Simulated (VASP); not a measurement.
Set up this calculation in VASP 6.6.1, as the native input.

* Task: relaxation of cell and atoms
* Functional: PBE
* Potentials or basis: VASP PAW PBE potentials, release 64 (Mg, Au, I)
* Cutoff: 600 eV
* k mesh: 4 × 4 × 4
* Occupations: gaussian, width 0.1 eV
* Spin: no spin polarisation
* Dipole correction: no
* Further INCAR settings: ALGO = Normal; EDIFF = 1e-06; IBRION = 2; EDIFFG = -0.04; NSW = 90; ISIF = 3

The structure of MgAuI3 lies in POSCAR:

```
MgAuI3
1.0
    5.3037276200      0.0000000000      0.0000000000
    0.0000000000      5.3037276200      0.0000000000
    0.0000000000      0.0000000000      5.3037276200
Mg Au I
1 1 3
Direct
    0.5000000000      0.5000000000      0.5000000000
    0.0000000000      0.0000000000      0.0000000000
    0.5000000000      0.0000000000      0.0000000000
    0.0000000000      0.5000000000      0.0000000000
    0.0000000000      0.0000000000      0.5000000000
```

The input as run:

INCAR

```
ALGO = Normal
EDIFF = 1E-6
EDIFFG = -0.04
ENCUT = 600
GGA = PE
IBRION = 2
ISIF = 3
ISMEAR = 0
LASPH = True
LCHARG = False
LREAL = False
LWAVE = False
NELM = 100
NSW = 90
PREC = Accurate
SIGMA = 0.1
```

KPOINTS

```
k-points
0
Gamma
  4 4 4
```

Potentials or basis: VASP PAW PBE potentials, release 64 (Mg, Au, I).

Launch:

```bash
$ cat potpaw_PBE.64/Mg/POTCAR potpaw_PBE.64/Au/POTCAR potpaw_PBE.64/I/POTCAR > POTCAR
$ mpirun -np 1 vasp_std > vasp.out
```

Results of the run:

```
Relaxed volume                        : 36.70 Å³/atom
Relaxed cell                          : a = 5.683 Å, b = 5.683 Å, c = 5.683 Å, α = 90.00°, β = 90.00°, γ = 90.00°
Space group after relaxing (to 0.1 Å) : Pm-3m (No. 221)
Energy gained by relaxing             : 186.1 meV/atom
Ionic steps                           : 3
Pressure after relaxing               : 0.1 GPa
Band gap on the k mesh                : zero (bands 17 and 18 overlap by 2.52 eV)
```

Caveat: the volume moved by over 15 % at a fixed basis, so the end points are rough; spin-orbit coupling is left out, which moves the levels of the heavy elements.

Wall time 55 s on 1 thread of Intel(R) Xeon(R) 6975P-C (Granite Rapids), on a shared host, peak memory 0.29 GiB.
